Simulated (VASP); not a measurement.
An input for VASP 6.6.1 (Si (a cell with a defect)):

Contents of INCAR:

```
SYSTEM = Si
ALGO = Normal
EDIFF = 1E-6
ENCUT = 520
GGA = PE
ISIF = 2
ISMEAR = 0
LASPH = .True.
LCHARG = .False.
LREAL = Auto
LWAVE = .False.
NBANDS = 48
NELM = 100
PREC = Accurate
SIGMA = 0.02
```

File KPOINTS:

```
k-points
0
Gamma
  2 2 2
  0 0 0
```

POSCAR

```
Si
1.0
    0.0000000000      5.4300000000      5.4300000000
    5.4300000000      0.0000000000      5.4300000000
    5.4300000000      5.4300000000      0.0000000000
Si
17
Direct
   -0.0111612339      0.0016562615      0.0008000921
    0.0877848066      0.1379715470      0.1371144567
   -0.0111573665      0.0016547882      0.5086899632
    0.1319921731      0.1079651013      0.6300150092
   -0.0111631676      0.5095476980      0.0008007366
    0.1319891344      0.6308710866      0.1071103131
    0.0775450276      0.4747170350      0.4738623389
    0.1319915285      0.6308697974      0.6300152855
    0.4627171271      0.0129907919      0.0121397790
    0.6179481584      0.1213232965      0.1204638122
    0.5046824125     -0.0330921731      0.5142004604
    0.6179521179      0.1213176796      0.6402530387
    0.5046791897      0.5150534070     -0.0339493554
    0.6179460405      0.6411031308      0.1204661142
    0.5046817680      0.5150478821      0.5142025783
    0.6935000921      0.6027312155      0.6018767035
    0.5178374770      0.3279503683      0.3270999079
```

Potentials or basis: VASP PAW PBE potentials, release 64 (Si).

Command:

```bash
$ cat potpaw_PBE.64/Si/POTCAR > POTCAR
$ mpirun -np 1 vasp_std > vasp.out
```

Task: What does the program do with it?

Result: The run stopped without a result. It printed:

OUTCAR:

```text
SYSTEM = Si
   EDIFF = 1E-6
   ENCUT = 520
   GGA = PE
   ISIF = 2
   ISMEAR = 0
   LASPH = .True.
   LREAL = Auto
   NELM = 100
   PREC = Accurate
[... 61 lines left out ...]
|     E        R     R  R     R  O     O  R     R     ###     ###     ###     |
|     E        R     R  R     R  O     O  R     R     ###     ###     ###     |
|     EEEEE    RRRRRR   RRRRRR   O     O  RRRRRR       #       #       #      |
|     E        R   R    R   R    O     O  R   R                               |
|     E        R    R   R    R   O     O  R    R      ###     ###     ###     |
|     EEEEEEE  R     R  R     R  OOOOOOO  R     R     ###     ###     ###     |
|                                                                             |
|     VERY BAD NEWS! internal error in subroutine INVGRP: inverse of          |
|     rotation matrix was not found (increase SYMPREC) 2                      |
|                                                                             |
|       ---->  I REFUSE TO CONTINUE WITH THIS SICK JOB ... BYE!!! <----       |
|                                                                             |
 -----------------------------------------------------------------------------
```

On the terminal:

```text
POSCAR found type information on POSCAR Si
 POSCAR found :  1 types and      17 ions
[... 18 lines left out ...]

1
```

Run time: the PBE single point behind this (17 atoms in its input) lasted 0.5 s of wall time on one MPI rank of Intel Xeon 6975P-C (Granite Rapids). The host was shared, so the time is rough.
